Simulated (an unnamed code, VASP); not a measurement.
**One calculation of BeCd2Te3, two programs**

```
Be Cd Te
1.0
     9.67601    0.00000    0.00000
    -4.83800    8.37967    0.00000
     0.00000    0.00000    3.26561
Be Cd Te
1 2 3
Direct
  0.00000 0.00000 0.00000
  0.33333 0.66667 0.50000
  0.66667 0.33333 0.50000
  0.50000 0.00000 0.50000
  0.00000 0.50000 0.50000
  0.50000 0.50000 0.50000
```

Alike in both runs: functional PBE; k mesh 3 × 3 × 4; occupations gaussian, width 0.1 eV; no spin polarisation.

The unnamed code relaxed the structure, and its values are those at the end. VASP's run is a single point on that final structure, the one shown.

|  | VASP | unnamed code |
| --- | --- | --- |
| version | VASP 6.6.1 | unnamed code |
| potentials or method | VASP PAW PBE potentials, release 64 (Be, Cd, Te) | scalar-relativistic, plane waves, PAW |
| plane-wave cutoff (eV) | 600 | 420 |
| valence electrons in the cell | 44 | 90 |

VASP gave:

```
gap on the k mesh at the Fermi level (eV) : none
pressure (GPa)                            : 0.2
```

Problem. Estimate the unnamed code's values.

Solution. gap on the k mesh at the Fermi level (eV): none; pressure (GPa): 0.1.

A gap of «none» marks a metal or a gap that the smearing closes. VASP's potentials hold 44 valence electrons a cell and the unnamed code's 90, so a difference there can come from the potentials and not from the codes.

The k mesh is coarse, so the values compare programs but aren't converged. Spin-orbit coupling is off throughout.

Run times:

- unnamed code: 276 s of wall time on 1 thread of an Intel Xeon at 2.5 GHz (Skylake/Cascade Lake), started by `dft run input.yaml --threads 1 --pin off --max-ram 2560MiB --backend cpu --events-out ev --progress --plain --runs-dir out`.

Each run was timed once on a host shared with other jobs, which can slow it. The unnamed code's time covers its whole relaxation, of 21 steps. The unnamed code was a development build.
